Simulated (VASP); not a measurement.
# CdH6 (F-43m) in VASP: single point with PBE

Aim: the single point of CdH6 with PBE.

All numbers are computed with VASP 6.6.1; they aren't measurements. Logs are shortened: lines on timing, memory, paths and dates and some standing lists are left out, and cuts for length are marked.

## (1) The cell of the first run

Symmetry: F-43m, No. 216, cubic system. Conventional cell: a = 6.043 Å, b = 6.043 Å, c = 6.043 Å, α = 90.00°, β = 90.00°, γ = 90.00°. Cd (site symmetry -43m) has 12 H at 2.20 Å within 2.9 Å. Within 1.8 Å of H (site symmetry 2mm) lie 4 H at 1.38 Å.

The cell was generated, and may not be a known phase.

## (2) Single point, PBE

The input, INCAR:

```
PREC = Accurate
ENCUT = 500
EDIFF = 1E-6
ISMEAR = 0
SIGMA = 0.1
LREAL = False
LASPH = True
NELM = 120
ALGO = Normal
ISIF = 2
LWAVE = False
LCHARG = True
GGA = PE
LELF = True
LVHAR = True
NBANDS = 18
GGA_COMPAT = False
```

The input, KPOINTS:

```
Automatic mesh
0
Gamma
  6 6 6
```

The input, POSCAR:

```
CdH6
1.0
    0.0000000000      3.0216488473      3.0216488473
    3.0216488473      0.0000000000      3.0216488473
    3.0216488473      3.0216488473      0.0000000000
Cd H
1 6
Direct
    0.5000000000      0.5000000000      0.5000000000
    0.0883841922      0.4116158078      0.4116158078
    0.4116158078      0.0883841922      0.0883841922
    0.4116158078      0.0883841922      0.4116158078
    0.0883841922      0.4116158078      0.0883841922
    0.4116158078      0.4116158078      0.0883841922
    0.0883841922      0.0883841922      0.4116158078
```

Potentials or basis: VASP PAW PBE potentials, release 64 (Cd, H).

On the command line:

```bash
$ cat potpaw_PBE.64/Cd/POTCAR potpaw_PBE.64/H/POTCAR > POTCAR
$ mpirun -np 1 vasp_std > vasp.out
```

OUTCAR:

```text
PREC = Accurate
   ENCUT = 500
   EDIFF = 1E-6
   ISMEAR = 0
   LREAL = False
   LASPH = True
   NELM = 120
   ISIF = 2
   GGA = PE

 ion  position               nearest neighbor table
   1  0.500  0.500  0.500-   2 2.20   5 2.20   7 2.20   3 2.20   4 2.20   7 2.20   3 2.20   5 2.20
                             6 2.20   2 2.20   4 2.20   6 2.20
   2  0.088  0.412  0.412-   1 2.20   1 2.20
   3  0.412  0.088  0.088-   1 2.20   1 2.20
   4  0.412  0.088  0.412-   1 2.20   1 2.20
   5  0.088  0.412  0.088-   1 2.20   1 2.20
   6  0.412  0.412  0.088-   1 2.20   1 2.20
   7  0.088  0.088  0.412-   1 2.20   1 2.20

  LATTYP: Found a face centered cubic cell.
 ALAT       =     6.0432976946

  Lattice vectors:

 A1 = (   0.0000000000,   3.0216488473,   3.0216488473)
 A2 = (   3.0216488473,   0.0000000000,   3.0216488473)
 A3 = (   3.0216488473,   3.0216488473,   0.0000000000)

Analysis of symmetry for initial positions (statically):
=====================================================================
 Subroutine PRICEL returns:
 Original cell was already a primitive cell.

 Routine SETGRP: Setting up the symmetry group for a
 face centered cubic supercell.

 Subroutine GETGRP returns: Found 24 space group operations
 (whereof 24 operations were pure point group operations)
 out of a pool of 48 trial point group operations.

The static configuration has the point symmetry T_d .

Analysis of symmetry for dynamics (positions and initial velocities):
=====================================================================
 Subroutine PRICEL returns:
 Original cell was already a primitive cell.

 Routine SETGRP: Setting up the symmetry group for a
 face centered cubic supercell.

 Subroutine GETGRP returns: Found 24 space group operations
 (whereof 24 operations were pure point group operations)
 out of a pool of 48 trial point group operations.

The dynamic configuration has the point symmetry T_d .

 Subroutine INISYM returns: Found 24 space group operations
 (whereof 24 operations are pure point group operations),
 and found     1 'primitive' translations

----------------------------------------------------------------------------------------

                                     Primitive cell

  volume of cell :      55.1775

  direct lattice vectors                    reciprocal lattice vectors
     0.000000000  3.021648847  3.021648847    -0.165472570  0.165472570  0.165472570
     3.021648847  0.000000000  3.021648847     0.165472570 -0.165472570  0.165472570
     3.021648847  3.021648847  0.000000000     0.165472570  0.165472570 -0.165472570

  length of vectors
     4.273256781  4.273256781  4.273256781     0.286606898  0.286606898  0.286606898

  position of ions in fractional coordinates (direct lattice)
     0.500000000  0.500000000  0.500000000
     0.088384192  0.411615808  0.411615808
     0.411615808  0.088384192  0.088384192
     0.411615808  0.088384192  0.411615808
     0.088384192  0.411615808  0.088384192
     0.411615808  0.411615808  0.088384192
     0.088384192  0.088384192  0.411615808

  ion indices of the primitive-cell ions
   primitive index   ion index
                 1           1
                 2           2
                 3           3
                 4           4
                 5           5
                 6           6
                 7           7

----------------------------------------------------------------------------------------

 KPOINTS: Automatic mesh

Automatic generation of k-mesh.
 Grid dimensions read from file:
 generate k-points for:    6    6    6

 Generating k-lattice:

  Cartesian coordinates                     Fractional coordinates (reciprocal lattice)
    -0.027578762  0.027578762  0.027578762     0.166666667  0.000000000  0.000000000
     0.027578762 -0.027578762  0.027578762     0.000000000  0.166666667  0.000000000
     0.027578762  0.027578762 -0.027578762     0.000000000  0.000000000  0.166666667

  Length of vectors
     0.047767816  0.047767816  0.047767816

  Shift w.r.t. Gamma in fractional coordinates (k-lattice)
     0.000000000  0.000000000  0.000000000

 Subroutine IBZKPT returns following result:
 ===========================================

 Found     16 irreducible k-points:

 Following reciprocal coordinates:
            Coordinates               Weight
  0.000000  0.000000  0.000000      1.000000
  0.166667  0.000000  0.000000      8.000000
  0.333333  0.000000  0.000000      8.000000
  0.500000  0.000000  0.000000      4.000000
  0.166667  0.166667  0.000000      6.000000
  0.333333  0.166667  0.000000     24.000000
[... 8 lines left out ...]
 -0.333333  0.333333  0.166667     24.000000
 -0.333333  0.500000  0.166667     12.000000
   k-points           NKPTS =     16   k-points in BZ     NKDIM =     16   number of bands    NBANDS=     18
   number of dos      NEDOS =    301   number of ions     NIONS =      7
   total plane-waves  NPLWV =  32768
   dimension x,y,z NGX =    32 NGY =   32 NGZ =   32
   dimension x,y,z NGXF=    64 NGYF=   64 NGZF=   64
   ions per type =               1   6
   NGX,Y,Z   is equivalent  to a cutoff of  12.45, 12.45, 12.45 a.u.
   NGXF,Y,Z  is equivalent  to a cutoff of  24.90, 24.90, 24.90 a.u.
 SYSTEM =  unknown system
   PREC   = accura    normal or accurate (medium, high low for compatibility)
   ISTART =      0    job   : 0-new  1-cont  2-samecut
   ICHARG =      2    charge: 1-file 2-atom 10-const
   ISPIN  =      1    spin polarized calculation?
   LNONCOLLINEAR =      F non collinear calculations
   LSORBIT =      F    spin-orbit coupling
   LASPH  =      T    aspherical Exc in radial PAW
   ENCUT  =  500.0 eV  36.75 Ry    6.06 a.u.   7.79  7.79  7.79*2*pi/ulx,y,z
   NELM   =    120;   NELMIN=  2; NELMDL= -5     # of ELM steps
   EDIFF  = 0.1E-05   stopping-criterion for ELM
   LREAL  =      F    real-space projection
   EDIFFG = 0.1E-04   stopping-criterion for IOM
   NSW    =      0    number of steps for IOM
   IBRION =     -1    ionic relax: 0-MD 1-quasi-New 2-CG
   NFREE  =      0    steps in history (QN), initial steepest desc. (CG)
   ISIF   =      2    stress and relaxation
   ISYM   =      2    0-nonsym 1-usesym 2-fastsym
   POTIM  = 0.5000    time-step for ionic-motion
   TEBEG  =    0.0;   TEEND  =   0.0 temperature during run
   PSTRESS=    0.0 pullay stress
   NELECT =      18.0000    total number of electrons
   NUPDOWN=      -1.0000    fix difference up-down
   EMIN   =  10.00;   EMAX   =-10.00  energy-range for DOS
   EFERMI =   0.00;   METHOD = LEGACY
   ISMEAR =     0;   SIGMA  =   0.10  broadening in eV -4-tet -1-fermi 0-gaus
   EFERMI_NEDOS =   21; number of points for ismear=-14 and -15
   IALGO  =     38    algorithm
   IMIX   =      4    mixing-type and parameters
     AMIX     =   0.40;   BMIX     =  1.00
     AMIX_MAG =   1.60;   BMIX_MAG =  1.00
  volume/ion in A,a.u.               =       7.88        53.19
  Fermi-wavevector in a.u.,A,eV,Ry     =   1.126968  2.129661 17.280180  1.270057
  Thomas-Fermi vector in A             =   2.263652
   LORBIT       =      0    0 simple, 1 ext, 2 COOP (PROOUT), +10 PAW based schemes
   GGA     = PE    functional components
   LHFCALC =     F    Hartree Fock is set to
   AEXX    =    0.0000 exact exchange contribution
   IVDW    =     0    specifies the selected vdW correction
   LEPSILON=     F    determine dielectric tensor
   LRPA    =     F    only Hartree local field effects (RPA)
 non-spin polarized calculation
 Gauss-broadening in eV      SIGMA  =   0.10
  energy-cutoff  :      500.00
  volume of cell :       55.18
 maximum number of plane-waves:      1420
   NGX = 15   NGY = 15   NGZ = 15

 number of electron      17.9999995 magnetization

 Free energy of the ion-electron system (eV)
  ---------------------------------------------------
  ext. energy  EPLUGINS =         0.00000000
  ---------------------------------------------------
  free energy    TOTEN  =       -15.37362606 eV

  energy without entropy =      -15.37362606  energy(sigma->0) =      -15.37362606

 E-fermi :   0.2371     XC(G=0):  -9.0441

 val. band max:       -0.2449481022   @ k =   0.0000   0.0000   0.0000
 cond. band min:       0.9788391006   @ k =   0.5000   0.5000   0.0000
 fundamental gap:      1.2237872028
 Fermi energy:         0.2370849774

 k-point     1 :       0.0000    0.0000    0.0000
  band No.  band energies     occupation
      1     -11.5497      2.00000
      2      -8.4474      2.00000
      3      -8.4474      2.00000
      4      -8.4474      2.00000
      5      -8.1089      2.00000
      6      -8.1089      2.00000
[... 10 lines left out ...]
     17      11.4573      0.00000
     18      11.4573      0.00000

 k-point     2 :       0.1667    0.0000    0.0000
  band No.  band energies     occupation
      1     -11.4005      2.00000
      2      -8.4084      2.00000
      3      -8.4084      2.00000
      4      -8.3648      2.00000
      5      -8.1027      2.00000
      6      -8.1027      2.00000
[... 10 lines left out ...]
     17      11.5809      0.00000
     18      12.4621      0.00000

 k-point     3 :       0.3333    0.0000    0.0000
  band No.  band energies     occupation
      1     -11.0980      2.00000
      2      -8.3521      2.00000
      3      -8.3521      2.00000
      4      -8.0633      2.00000
      5      -8.0633      2.00000
      6      -8.0182      2.00000
[... 10 lines left out ...]
     17      13.9740      0.00000
     18      13.9740      0.00000

 k-point     4 :       0.5000    0.0000    0.0000
  band No.  band energies     occupation
      1     -10.9495      2.00000
      2      -8.3372      2.00000
      3      -8.3372      2.00000
      4      -8.0271      2.00000
      5      -8.0271      2.00000
      6      -7.6143      2.00000
[... 10 lines left out ...]
     17      13.2657      0.00000
     18      13.2664      0.00000

 k-point     5 :       0.1667    0.1667    0.0000
  band No.  band energies     occupation
      1     -11.3511      2.00000
      2      -8.3885      2.00000
      3      -8.3692      2.00000
      4      -8.3692      2.00000
      5      -8.1225      2.00000
      6      -8.0816      2.00000
[... 10 lines left out ...]
     17      11.7650      0.00000
     18      12.2474      0.00000

 k-point     6 :       0.3333    0.1667    0.0000
  band No.  band energies     occupation
      1     -11.1003      2.00000
      2      -8.3357      2.00000
      3      -8.2985      2.00000
      4      -8.2012      2.00000
      5      -8.0467      2.00000
      6      -8.0305      2.00000
[... 139 lines left out ...]
 k-point    13 :       0.5000    0.5000    0.0000
  band No.  band energies     occupation
      1     -10.7682      2.00000
      2      -8.2975      2.00000
      3      -8.0916      2.00000
      4      -8.0916      2.00000
      5      -7.9987      2.00000
      6      -7.5550      2.00000
[... 10 lines left out ...]
     17      14.1250      0.00000
     18      14.4909      0.00000

 k-point    14 :       0.5000    0.3333    0.1667
  band No.  band energies     occupation
      1     -10.9067      2.00000
      2      -8.2694      2.00000
      3      -8.2588      2.00000
      4      -8.1404      2.00000
      5      -8.0424      2.00000
      6      -7.7110      2.00000
[... 10 lines left out ...]
     17      13.1532      0.00000
     18      14.1102      0.00000

 k-point    15 :      -0.3333    0.3333    0.1667
  band No.  band energies     occupation
      1     -10.8149      2.00000
      2      -8.2730      2.00000
      3      -8.2155      2.00000
      4      -8.0901      2.00000
      5      -8.0519      2.00000
      6      -7.4091      2.00000
[... 10 lines left out ...]
     17      13.1112      0.00000
     18      14.2487      0.00000

 k-point    16 :      -0.3333    0.5000    0.1667
  band No.  band energies     occupation
      1     -10.7704      2.00000
      2      -8.2538      2.00000
      3      -8.1859      2.00000
      4      -8.0833      2.00000
      5      -8.0344      2.00000
      6      -7.3785      2.00000
[... 10 lines left out ...]
     17      13.4298      0.00000
     18      13.8547      0.00000

------------------------ aborting loop because EDIFF is reached ----------------------------------------

  FORCE on cell =-STRESS in cart. coord.  units (eV):
  Direction    XX          YY          ZZ          XY          YZ          ZX
  --------------------------------------------------------------------------------------
  -------------------------------------------------------------------------------------
  Total       -0.0446502     -0.0446502     -0.0446502     -0.0000000      0.0000000     -0.0000000
  in kB       -1.2964971     -1.2964971     -1.2964971     -0.0000000      0.0000000     -0.0000000
  external PRESSURE =      -1.2964971 kB  Pullay stress =       0.0000000 kB

 VOLUME and BASIS-vectors are now :
 -----------------------------------------------------------------------------
  energy-cutoff  :      500.00
  volume of cell :       55.18
      direct lattice vectors                 reciprocal lattice vectors
     0.000000000  3.021648847  3.021648847    -0.165472570  0.165472570  0.165472570
     3.021648847  0.000000000  3.021648847     0.165472570 -0.165472570  0.165472570
     3.021648847  3.021648847  0.000000000     0.165472570  0.165472570 -0.165472570

 POSITION                                       TOTAL-FORCE (eV/Angst)
 -----------------------------------------------------------------------------------
      3.02165      3.02165      3.02165        -0.000000     -0.000000     -0.000000
      2.48752      1.51082      1.51082         0.010631     -0.000000     -0.000000
      0.53413      1.51082      1.51082        -0.010631     -0.000000     -0.000000
      1.51082      2.48752      1.51082        -0.000000      0.010631     -0.000000
      1.51082      0.53413      1.51082        -0.000000     -0.010631     -0.000000
      1.51082      1.51082      2.48752        -0.000000     -0.000000      0.010631
      1.51082      1.51082      0.53413        -0.000000     -0.000000     -0.010631
 -----------------------------------------------------------------------------------
    total drift:                                0.000000      0.000000      0.000000

  FREE ENERGIE OF THE ION-ELECTRON SYSTEM (eV)
  ---------------------------------------------------
  free  energy   TOTEN  =       -15.3736260560 eV

  energy  without entropy=      -15.3736260560  energy(sigma->0) =      -15.37362606
```

Wall time 14 s (1 thread of Intel Xeon 8481C, shared host); peak memory 0.17 GiB.

Results:

```
Free energy            : -15.3736 eV
Pressure               : -0.1 GPa
Largest force          : 0.011 eV/Å
Band gap on the k mesh : 1.22 eV (least direct gap 1.42 eV)
```

Forces on the atoms (eV/Å):
```
Cd   0.000  0.000  0.000
H    0.011  0.000  0.000
H   -0.011  0.000  0.000
H    0.000  0.011  0.000
H    0.000 -0.011  0.000
H    0.000  0.000  0.011
H    0.000  0.000 -0.011
```
